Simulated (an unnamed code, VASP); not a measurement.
# One calculation of Si5HS, two programs

```
Si S H
1.0
     3.84219    0.00000    0.00000
    -1.92110    3.32743    0.00000
     0.00000    0.00000   32.03279
Si S H
10 2 2
Direct
  0.01159 0.00605 0.29217
  0.67776 0.33908 0.31642
  0.66634 0.33312 0.38989
  0.33297 0.66643 0.41436
  0.33332 0.66665 0.48777
  0.99996 0.99999 0.51223
  0.00032 0.00021 0.58564
  0.66695 0.33352 0.61011
  0.65555 0.32757 0.68358
  0.32171 0.66060 0.70783
  0.27498 0.63755 0.77503
  0.05846 0.02917 0.22497
  0.68146 0.84017 0.78158
  0.65197 0.82654 0.21843
```

Alike in both runs: functional PBEsol; k mesh 9 × 9 × 1; occupations gaussian, width 0.03 eV; no spin polarisation.

The unnamed code relaxed the structure, and its values are those at the end. VASP's run is a single point on that final structure, the one shown.

```csv
,VASP,unnamed code
version,VASP 6.6.1,unnamed code
potentials or method,"VASP PAW PBE potentials, release 64 (Si, S, H), cutoff 400 eV","scalar-relativistic, plane waves, PAW"
valence electrons in the cell,54,54
```

|  | VASP | unnamed code | unnamed code less VASP |
| --- | --- | --- | --- |
| gap on the k mesh at the Fermi level (eV) | 0.52 | 0.52 | 0.000 |
| least direct gap on the mesh (eV) | 1.31 | 1.30 | -0.007 |
| rms of the force components (eV/Å) | 0.011 | 0.002 | -0.0090 |

VASP's potentials were made for PBE, not for PBEsol.

Time and hardware:

- unnamed code: 7.7 min of wall time on 2 threads of an Arm Neoverse N1, started by `dft run input.yaml --threads 2 --pin off --max-ram 5120MiB --backend cpu --events-out ev --progress --plain --runs-dir out`.

Each time is that of a single run on a shared host, so it is rough. The unnamed code's time covers its whole relaxation, of 7 steps. The unnamed code was a development build. These times show the scale of the cost.
